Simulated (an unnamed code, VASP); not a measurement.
Two plane-wave programs on B

INCAR

```
ALGO = Normal
EDIFF = 1E-7
ENCUT = 520
ISIF = 2
ISMEAR = -1
LASPH = True
LCHARG = False
LREAL = False
LWAVE = False
NBANDS = 10
NELM = 100
PREC = Accurate
SIGMA = 0.1
```

File KPOINTS:

```
k-points
0
Gamma
  15 15 15
```

The input POSCAR:

```
B
1.0
    0.0000000000      2.0277974572      2.0277974572
    2.0277974572      0.0000000000      2.0277974572
    2.0277974572      2.0277974572      0.0000000000
B
2
Direct
    0.1250000000      0.1250000000      0.1250000000
    0.8750000000      0.8750000000      0.8750000000
```

Input for the unnamed code:

```yaml
crystal:
  lattice:
    - [0.0, 2.0277974572, 2.0277974572]
    - [2.0277974572, 0.0, 2.0277974572]
    - [2.0277974572, 2.0277974572, 0.0]
  atoms:
    - { symbol: B, position: [0.125, 0.125, 0.125] }
    - { symbol: B, position: [0.875, 0.875, 0.875] }
hamiltonian:
  xc: lda
  pseudopotentials:
    kind: paw
    paw:
      B: "pseudopotentials/B.paw"
basis:
  ecutwfc: 420
  fft_grid_basis: typed
kpoints:
  mp_grid: { grid: [15, 15, 15], shift: [0, 0, 0] }
magnetization:
  spin_polarized: false
scf:
  occupations: { method: fermi_dirac, width: 0.1 }
  lower_state_search: "off"
output:
  stress: true
  write_density: true
  write_potential: true
  elf: true
  volumetric_format: npy
```

Alike in both runs: task single point; functional LDA; k mesh 15 × 15 × 15; occupations fermi-dirac, width 0.1 eV; no spin polarisation.

```csv
,VASP,unnamed code
version,VASP 6.6.1,unnamed code
potentials or method,"VASP PAW LDA potentials, release 64 (B), cutoff 520 eV","plane waves (420 eV) with PAW, scalar-relativistic"
valence electrons in the cell,6,6
```

|  | VASP | unnamed code | unnamed code less VASP |
| --- | --- | --- | --- |
| pressure (GPa) | -6.8 | -7.0 | -0.18 |

LDA's correlation is that of Perdew and Zunger in VASP and of Perdew and Wang (1992) in the unnamed code.
